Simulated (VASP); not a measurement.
# HgTe (P3m1) in VASP: notebook

The runs below take HgTe through single point, with PBE.

Everything below comes from runs of VASP 6.6.1. Logs are shortened: lines on timing, memory, paths and dates and some standing lists are left out, and cuts for length are marked.

## Step 1: The cell of the first run

It takes space group P3m1 (No. 156, trigonal). The conventional cell has a = 4.344 Å, b = 4.344 Å, c = 13.640 Å, α = 90.00°, β = 90.00°, γ = 120.00°. Within 4.0 Å of Hg (site symmetry 3m) lie 6 Te at 3.07 Å. Within 4.0 Å of Hg (site symmetry 3m) lie 6 Te at 3.07 Å. Within 4.0 Å of Hg (site symmetry 3m) lie 3 Te at 3.07 Å. Te (site symmetry 3m) has 6 Hg at 3.07 Å within 4.0 Å. Within 4.0 Å of Te (site symmetry 3m) lie 6 Hg at 3.07 Å. Te (site symmetry 3m) has 3 Hg at 3.07 Å within 4.0 Å.

## Step 2: Single point, PBE (the distance across one plane changed)

Contents of INCAR:

```
SYSTEM = HgTe
PREC = Accurate ; ENCUT = 520
EDIFF = 1E-6 ; ISMEAR = 0
SIGMA = 0.15 ; LREAL = .FALSE.
LASPH = .TRUE. ; NELM = 80
ALGO = Normal ; ISIF = 2
LWAVE = .FALSE. ; LCHARG = .FALSE.
GGA = PE ; NBANDS = 36
```

Contents of KPOINTS:

```
regular mesh
0
G
  16 16 6
  0 0 0
```

Contents of POSCAR:

```
HgTe
1.0
    3.0715781730     -3.0715781730      0.0000000000
    3.0715781730      0.0000000000     -3.0715781730
    7.8752071535      7.8752071535      7.8752071535
Hg Te
3 3
Direct
    0.3333333333      0.3333333333      0.4550236473
    0.6666666667      0.6666666667      0.1950027054
    1.0000000000      0.0000000000      0.7150445893
    0.6666666667      0.6666666667      0.5850341183
    1.0000000000      0.0000000000      0.3250131764
    0.3333333333      0.3333333333      0.0649922344
```

Potentials or basis: VASP PAW PBE potentials, release 64 (Hg, Te).

Run with:

```sh
$ cat potpaw_PBE.64/Hg/POTCAR potpaw_PBE.64/Te/POTCAR > POTCAR
$ mpirun -np 1 vasp_std > vasp.out
```

OUTCAR:

```text
SYSTEM = HgTe
   PREC = Accurate
   ENCUT = 520
   EDIFF = 1E-6
   ISMEAR = 0
   LREAL = .FALSE.
   LASPH = .TRUE.
   NELM = 80
   ISIF = 2
   GGA = PE

 ion  position               nearest neighbor table
   1  0.333  0.333  0.455-   5 3.07   5 3.07   5 3.07   4 3.07   4 3.07   4 3.07
   2  0.667  0.667  0.195-   6 3.07   6 3.07   5 3.07   5 3.07   5 3.07   6 3.07
   3  0.000  0.000  0.715-   4 3.07   4 3.07   4 3.07
   4  0.667  0.667  0.585-   1 3.07   1 3.07   3 3.07   3 3.07   3 3.07   1 3.07
   5  0.000  0.000  0.325-   1 3.07   1 3.07   1 3.07   2 3.07   2 3.07   2 3.07
   6  0.333  0.333  0.065-   2 3.07   2 3.07   2 3.07

  LATTYP: Found a hexagonal cell.
 ALAT       =     4.3438675101
 C/A-ratio  =     3.1401185414

  Lattice vectors:

 A1 = (  -3.0715781730,   0.0000000000,   3.0715781730)
 A2 = (   3.0715781730,  -3.0715781730,   0.0000000000)
 A3 = (   7.8752071535,   7.8752071535,   7.8752071535)

Analysis of symmetry for initial positions (statically):
=====================================================================
 Subroutine PRICEL returns:
 Original cell was already a primitive cell.

 Routine SETGRP: Setting up the symmetry group for a
 hexagonal supercell.

 Subroutine GETGRP returns: Found  6 space group operations
 (whereof  6 operations were pure point group operations)
 out of a pool of 24 trial point group operations.

The static configuration has the point symmetry C_3v.

Analysis of symmetry for dynamics (positions and initial velocities):
=====================================================================
 Subroutine PRICEL returns:
 Original cell was already a primitive cell.

 Routine SETGRP: Setting up the symmetry group for a
 hexagonal supercell.

 Subroutine GETGRP returns: Found  6 space group operations
 (whereof  6 operations were pure point group operations)
 out of a pool of 24 trial point group operations.

The dynamic configuration has the point symmetry C_3v.

 Subroutine INISYM returns: Found  6 space group operations
 (whereof  6 operations are pure point group operations),
 and found     1 'primitive' translations

----------------------------------------------------------------------------------------

                                     Primitive cell

  volume of cell :     222.8981

  direct lattice vectors                    reciprocal lattice vectors
     3.071578173 -3.071578173  0.000000000     0.108521846 -0.217043692  0.108521846
     3.071578173  0.000000000 -3.071578173     0.108521846  0.108521846 -0.217043692
     7.875207153  7.875207153  7.875207153     0.042326929  0.042326929  0.042326929

  length of vectors
     4.343867510  4.343867510 13.640258910     0.265823149  0.265823149  0.073312391

  position of ions in fractional coordinates (direct lattice)
     0.333333333  0.333333333  0.455023647
     0.666666667  0.666666667  0.195002705
     0.000000000  0.000000000  0.715044589
     0.666666667  0.666666667  0.585034118
     0.000000000  0.000000000  0.325013176
     0.333333333  0.333333333  0.064992234

  ion indices of the primitive-cell ions
   primitive index   ion index
                 1           1
                 2           2
                 3           3
                 4           4
                 5           5
                 6           6

----------------------------------------------------------------------------------------

 KPOINTS: regular mesh

Automatic generation of k-mesh.
 Grid dimensions read from file:
 generate k-points for:   16   16    6

 Generating k-lattice:

  Cartesian coordinates                     Fractional coordinates (reciprocal lattice)
     0.006782615 -0.013565231  0.006782615     0.062500000  0.000000000  0.000000000
     0.006782615  0.006782615 -0.013565231     0.000000000  0.062500000  0.000000000
     0.007054488  0.007054488  0.007054488     0.000000000  0.000000000  0.166666667

  Length of vectors
     0.016613947  0.016613947  0.012218732

  Shift w.r.t. Gamma in fractional coordinates (k-lattice)
     0.000000000  0.000000000  0.000000000

 Subroutine IBZKPT returns following result:
 ===========================================

 Found    162 irreducible k-points:

 Following reciprocal coordinates:
            Coordinates               Weight
  0.000000  0.000000  0.000000      1.000000
  0.062500  0.000000  0.000000      6.000000
  0.125000  0.000000  0.000000      6.000000
  0.187500  0.000000  0.000000      6.000000
  0.250000  0.000000  0.000000      6.000000
  0.312500  0.000000  0.000000      6.000000
[... 16 lines left out ...]
  0.375000  0.187500  0.000000      6.000000
  0.437500  0.187500  0.000000     12.000000
 [... further k-points ...]
   k-points           NKPTS =    162   k-points in BZ     NKDIM =    162   number of bands    NBANDS=     36
   number of dos      NEDOS =    301   number of ions     NIONS =      6
   total plane-waves  NPLWV = 110592
   dimension x,y,z NGX =    32 NGY =   32 NGZ =  108
   dimension x,y,z NGXF=    64 NGYF=   64 NGZF=  216
   ions per type =               3   3
   NGX,Y,Z   is equivalent  to a cutoff of  12.25, 12.25, 13.16 a.u.
   NGXF,Y,Z  is equivalent  to a cutoff of  24.49, 24.49, 26.33 a.u.
 SYSTEM =  HgTe
   PREC   = accura    normal or accurate (medium, high low for compatibility)
   ISTART =      0    job   : 0-new  1-cont  2-samecut
   ICHARG =      2    charge: 1-file 2-atom 10-const
   ISPIN  =      1    spin polarized calculation?
   LNONCOLLINEAR =      F non collinear calculations
   LSORBIT =      F    spin-orbit coupling
   LASPH  =      T    aspherical Exc in radial PAW
   ENCUT  =  520.0 eV  38.22 Ry    6.18 a.u.   8.08  8.08 25.36*2*pi/ulx,y,z
   NELM   =     80;   NELMIN=  2; NELMDL= -5     # of ELM steps
   EDIFF  = 0.1E-05   stopping-criterion for ELM
   LREAL  =      F    real-space projection
   EDIFFG = 0.1E-04   stopping-criterion for IOM
   NSW    =      0    number of steps for IOM
   IBRION =     -1    ionic relax: 0-MD 1-quasi-New 2-CG
   NFREE  =      0    steps in history (QN), initial steepest desc. (CG)
   ISIF   =      2    stress and relaxation
   ISYM   =      2    0-nonsym 1-usesym 2-fastsym
   POTIM  = 0.5000    time-step for ionic-motion
   TEBEG  =    0.0;   TEEND  =   0.0 temperature during run
   PSTRESS=    0.0 pullay stress
   NELECT =      54.0000    total number of electrons
   NUPDOWN=      -1.0000    fix difference up-down
   EMIN   =  10.00;   EMAX   =-10.00  energy-range for DOS
   EFERMI =   0.00;   METHOD = LEGACY
   ISMEAR =     0;   SIGMA  =   0.15  broadening in eV -4-tet -1-fermi 0-gaus
   EFERMI_NEDOS =   21; number of points for ismear=-14 and -15
   IALGO  =     38    algorithm
   IMIX   =      4    mixing-type and parameters
     AMIX     =   0.40;   BMIX     =  1.00
     AMIX_MAG =   1.60;   BMIX_MAG =  1.00
  volume/ion in A,a.u.               =      37.15       250.70
  Fermi-wavevector in a.u.,A,eV,Ry     =   1.020557  1.928573 14.170967  1.041537
  Thomas-Fermi vector in A             =   2.154133
   LORBIT       =      0    0 simple, 1 ext, 2 COOP (PROOUT), +10 PAW based schemes
   GGA     = PE    functional components
   LHFCALC =     F    Hartree Fock is set to
   AEXX    =    0.0000 exact exchange contribution
   IVDW    =     0    specifies the selected vdW correction
   LEPSILON=     F    determine dielectric tensor
   LRPA    =     F    only Hartree local field effects (RPA)
 non-spin polarized calculation
 Gauss-broadening in eV      SIGMA  =   0.15
  energy-cutoff  :      520.00
  volume of cell :      222.90
 maximum number of plane-waves:      6031
   NGX = 17   NGY = 17   NGZ = 51

 number of electron      53.9999998 magnetization

 Free energy of the ion-electron system (eV)
  ---------------------------------------------------
  ext. energy  EPLUGINS =         0.00000000
  ---------------------------------------------------
  free energy    TOTEN  =        -9.02212615 eV

  energy without entropy =       -8.96282800  energy(sigma->0) =       -8.99247708

 E-fermi :   2.0754     XC(G=0):  -8.3408

 val. band max:        2.0729413037   @ k =   0.5000   0.1875  -0.0000
 cond. band min:       2.0773282928   @ k =   0.4375   0.1875   0.3333
 fundamental gap:      0.0043869892
 Fermi energy:         2.0753765275

 k-point     1 :       0.0000    0.0000    0.0000
  band No.  band energies     occupation
      1      -9.6070      2.00000
      2      -9.0674      2.00000
      3      -8.3274      2.00000
      4      -4.7564      2.00000
      5      -4.7564      2.00000
      6      -4.6868      2.00000
[... 28 lines left out ...]
     35       7.7612      0.00000
     36       7.8418      0.00000

 k-point     2 :       0.0625    0.0000    0.0000
  band No.  band energies     occupation
      1      -9.5812      2.00000
      2      -9.0528      2.00000
      3      -8.3182      2.00000
      4      -4.7518      2.00000
      5      -4.7493      2.00000
      6      -4.6800      2.00000
[... 28 lines left out ...]
     35       7.4728      0.00000
     36       7.8975      0.00000

 k-point     3 :       0.1250    0.0000    0.0000
  band No.  band energies     occupation
      1      -9.5059      2.00000
      2      -9.0115      2.00000
      3      -8.2908      2.00000
      4      -4.7400      2.00000
      5      -4.7290      2.00000
      6      -4.6645      2.00000
[... 28 lines left out ...]
     35       7.7784      0.00000
     36       8.0329      0.00000
[... 742 lines left out ...]
 k-point    23 :       0.3750    0.1875    0.0000
  band No.  band energies     occupation
      1      -9.0394      2.00000
      2      -8.7969      2.00000
      3      -8.1017      2.00000
      4      -4.7026      2.00000
      5      -4.6785      2.00000
      6      -4.5896      2.00000
[... 28 lines left out ...]
     35       7.5175      0.00000
     36       8.2637      0.00000

 k-point    24 :       0.4375    0.1875    0.0000
  band No.  band energies     occupation
      1      -8.9029      2.00000
      2      -8.7463      2.00000
      3      -8.0372      2.00000
      4      -4.7100      2.00000
      5      -4.6622      2.00000
      6      -4.5876      2.00000
[... 28 lines left out ...]
     35       7.6998      0.00000
     36       8.2948      0.00000

 [... further k-points ...]

------------------------ aborting loop because EDIFF is reached ----------------------------------------

  FORCE on cell =-STRESS in cart. coord.  units (eV):
  Direction    XX          YY          ZZ          XY          YZ          ZX
  --------------------------------------------------------------------------------------
  -------------------------------------------------------------------------------------
  Total       -1.2979120     -1.2979120     -1.2979120     -0.3166387     -0.3166387     -0.3166387
  in kB       -9.3293081     -9.3293081     -9.3293081     -2.2759788     -2.2759788     -2.2759788
  external PRESSURE =      -9.3293081 kB  Pullay stress =       0.0000000 kB

 VOLUME and BASIS-vectors are now :
 -----------------------------------------------------------------------------
  energy-cutoff  :      520.00
  volume of cell :      222.90
      direct lattice vectors                 reciprocal lattice vectors
     3.071578173 -3.071578173  0.000000000     0.108521846 -0.217043692  0.108521846
     3.071578173  0.000000000 -3.071578173     0.108521846  0.108521846 -0.217043692
     7.875207153  7.875207153  7.875207153     0.042326929  0.042326929  0.042326929

 POSITION                                       TOTAL-FORCE (eV/Angst)
 -----------------------------------------------------------------------------------
      5.63112      2.55955      2.55955         0.096031      0.096031      0.096031
      5.63112     -0.51203     -0.51203        -0.380435     -0.380435     -0.380435
      5.63112      5.63112      5.63112        -0.138870     -0.138870     -0.138870
      8.70270      2.55955      2.55955         0.070215      0.070215      0.070215
      2.55955      2.55955      2.55955         0.076999      0.076999      0.076999
      2.55955     -0.51203     -0.51203         0.276060      0.276060      0.276060
 -----------------------------------------------------------------------------------
    total drift:                               -0.000652     -0.000652     -0.000652

  FREE ENERGIE OF THE ION-ELECTRON SYSTEM (eV)
  ---------------------------------------------------
  free  energy   TOTEN  =        -9.0221261535 eV

  energy  without entropy=       -8.9628279971  energy(sigma->0) =       -8.99247708
```

It took 10 min on 1 thread of Intel Xeon 6975P-C (Granite Rapids), shared host; peak memory 1.1 GiB.

Results:

```yaml
Free_energy: -9.0221 eV
Pressure: -0.9 GPa
Largest_force: 0.659 eV/Å
Band_gap_on_the_k_mesh: zero (bands 27 and 28 overlap by 0.66 eV)
```

Forces on the atoms (eV/Å):
```
Hg   0.096  0.096  0.096
Hg  -0.380 -0.380 -0.380
Hg  -0.139 -0.139 -0.139
Te   0.070  0.070  0.070
Te   0.077  0.077  0.077
Te   0.276  0.276  0.276
```

Stress tensor (GPa, compression positive):
```
-0.93 -0.23 -0.23
-0.23 -0.93 -0.23
-0.23 -0.23 -0.93
```

Caveat: the cell differs from its parent crystal (the distance across one plane changed); semilocal functionals underestimate gaps, so a narrow gap can read as zero; spin-orbit coupling is left out, which moves the levels of the heavy elements.

## Step 3: Single point, PBE (the distance across one plane changed)

Contents of INCAR:

```
SYSTEM = HgTe
ALGO     = Normal         ! electronic algorithm
EDIFF    = 1E-7           ! SCF threshold, eV
ENCUT    = 520            ! plane-wave cutoff, eV
GGA      = PE             ! functional
ISIF     = 2              ! what is computed and relaxed
ISMEAR   = 0              ! smearing method
LASPH    = .TRUE.         ! aspherical terms in the spheres
LCHARG   = .FALSE.        ! write CHGCAR
LREAL    = .FALSE.        ! projectors in reciprocal space
LWAVE    = .FALSE.        ! write WAVECAR
NBANDS   = 36             ! bands
NELM     = 100            ! most SCF steps
PREC     = Accurate       ! precision mode
SIGMA    = 0.15           ! smearing width, eV
```

Contents of KPOINTS:

```
k-points
0
G
  16 16 6
  0 0 0
```

Contents of POSCAR:

```
HgTe
1.0
    3.0715781730     -3.0715781730      0.0000000000
    3.0715781730      0.0000000000     -3.0715781730
    6.2874939132      6.2874939132      6.2874939132
Hg Te
3 3
Direct
    0.3333333333      0.3333333333      0.5699258770
    0.6666666667      0.6666666667      0.2442446421
    1.0000000000      0.0000000000      0.8956071119
    0.6666666667      0.6666666667      0.7327664944
    1.0000000000      0.0000000000      0.4070852595
    0.3333333333      0.3333333333      0.0814040247
```

Potentials or basis: VASP PAW PBE potentials, release 64 (Hg, Te).

Run with:

```sh
$ cat potpaw_PBE.64/Hg/POTCAR potpaw_PBE.64/Te/POTCAR > POTCAR
$ mpirun -np 1 vasp_std > vasp.out
```

Run time: 24 min. Hardware: 1 thread of Intel Xeon 8259CL, shared host; peak memory 0.89 GiB.

Results (log left out):

- Free energy: -9.9986 eV
- Pressure: -0.7 GPa
- Largest force: 0.279 eV/Å
- Band gap on the k mesh: zero (bands 27 and 28 overlap by 1.02 eV)

Forces on the atoms (eV/Å):
```
Hg   0.008  0.008  0.008
Hg  -0.095 -0.095 -0.095
Hg   0.161  0.161  0.161
Te   0.082  0.082  0.082
Te  -0.003 -0.003 -0.003
Te  -0.152 -0.152 -0.152
```

Stress tensor (GPa, compression positive):
```
-0.75 -0.21 -0.21
-0.21 -0.75 -0.21
-0.21 -0.21 -0.75
```

Levels at points of the mesh, in eV from the Fermi level:
```tsv
k point	band 25	band 26	band 27	band 28	band 29	band 30
(0.00, 0.00, 0.00)	-0.01	-0.01	0.07	0.07	2.36	2.55
(0.50, 0.00, 0.00)	-1.22	-1.02	-0.63	-0.43	1.30	1.47
(0.00, 0.00, 0.50)	-0.33	0.28	0.28	1.08	1.21	2.79
(0.50, 0.00, 0.50)	-1.46	-0.64	-0.49	0.19	0.22	2.65
```

Caveat: the cell differs from its parent crystal (the distance across one plane changed); spin-orbit coupling is left out, which moves the levels of the heavy elements.
